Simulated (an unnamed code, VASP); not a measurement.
## Y5N in VASP and in the unnamed code

File INCAR:

```
SYSTEM = Y5N
PREC     = Accurate       ! precision mode
ENCUT    = 600            ! plane-wave cutoff, eV
EDIFF    = 1E-6           ! SCF threshold, eV
ISMEAR   = 0              ! smearing method
SIGMA    = 0.1            ! smearing width, eV
LREAL    = .FALSE.        ! projectors in reciprocal space
LASPH    = .TRUE.         ! aspherical terms in the spheres
NELM     = 80             ! most SCF steps
ALGO     = Normal         ! electronic algorithm
ISIF     = 3              ! what is computed and relaxed
LWAVE    = .FALSE.        ! write WAVECAR
LCHARG   = .FALSE.        ! write CHGCAR
GGA      = PE             ! functional
IBRION   = 2              ! ionic algorithm
NSW      = 90             ! ionic steps
EDIFFG   = -0.04          ! ionic threshold
```

File KPOINTS:

```
Automatic mesh
0
G
  6 6 4
  0 0 0
```

POSCAR

```
Y5N
1.0
    5.6215624900      0.0000000000      0.0000000000
   -2.8107812400      4.8684159200      0.0000000000
    0.0000000000      0.0000000000      4.4323202800
Y N
5 1
Direct
    0.6666666700      0.3333333300      0.0000000000
    0.5000000000      0.0000000000      0.5000000000
    0.5000000000      0.5000000000      0.5000000000
    0.0000000000      0.5000000000      0.5000000000
    0.3333333300      0.6666666700      0.0000000000
    0.0000000000      0.0000000000      0.0000000000
```

Input for the unnamed code:

```yaml
crystal:
  lattice:
    - [5.62156249, 0.0, 0.0]
    - [-2.81078124, 4.86841592, 0.0]
    - [0.0, 0.0, 4.43232028]
  atoms:
    - { symbol: "Y", position: [0.66666667, 0.33333333, 0.0] }
    - { symbol: "Y", position: [0.5, 0.0, 0.5] }
    - { symbol: "Y", position: [0.5, 0.5, 0.5] }
    - { symbol: "Y", position: [0.0, 0.5, 0.5] }
    - { symbol: "Y", position: [0.33333333, 0.66666667, 0.0] }
    - { symbol: "N", position: [0.0, 0.0, 0.0] }
basis:
  ecutwfc: 420
kpoints:
  mp_grid: { grid: [6, 6, 4] }
hamiltonian:
  xc: pbe
scf:
  occupations: { method: gaussian, width: 0.1 }
  lower_state_search: "off"
output:
  forces: true
  stress: true
  eigenvalues: true
relax:
  adjacent_minimum: "off"
  f_tol: 0.04
  max_steps: 70
  cell: { stress_tol: 0.4 }
```

Change from the starting cell: species swapped into the KAu5 type (P6/mmm, No. 191).

Alike in both runs: task relaxation of cell and atoms; functional PBE; k mesh 6 × 6 × 4; occupations gaussian, width 0.1 eV; no spin polarisation.

|  | VASP | unnamed code |
| --- | --- | --- |
| version | VASP 6.6.1 | unnamed code |
| potentials or method | VASP PAW PBE potentials, release 64 (Y_sv, N), cutoff 600 eV | scalar-relativistic, plane waves, PAW |
| valence electrons in the cell | 60 | 60 |

```tsv
	VASP	unnamed code	unnamed code less VASP
gap on the k mesh at the Fermi level, each at its own relaxed structure (eV)	none	none	-
relaxed volume (Å³/atom)	33.01	33.35	+0.343
relaxed length of the cell vector where the two differ most in proportion (Å)	5.975	6.036	+0.0609
```

A gap of «none» marks a metal or a gap that the smearing closes.

Noted on VASP's run: the volume moved by over 15 %.

Cost of the runs:

- unnamed code: 168 s of wall time on 1 thread of an AMD EPYC (Zen 3), started by `dft run input.yaml --threads 1 --pin off --max-ram 2560MiB --backend cpu --events-out ev --progress --plain --runs-dir out`.

Each time is that of a single run on a shared host, so it is rough. The unnamed code's time covers its whole relaxation, of 12 steps. The unnamed code was a development build.
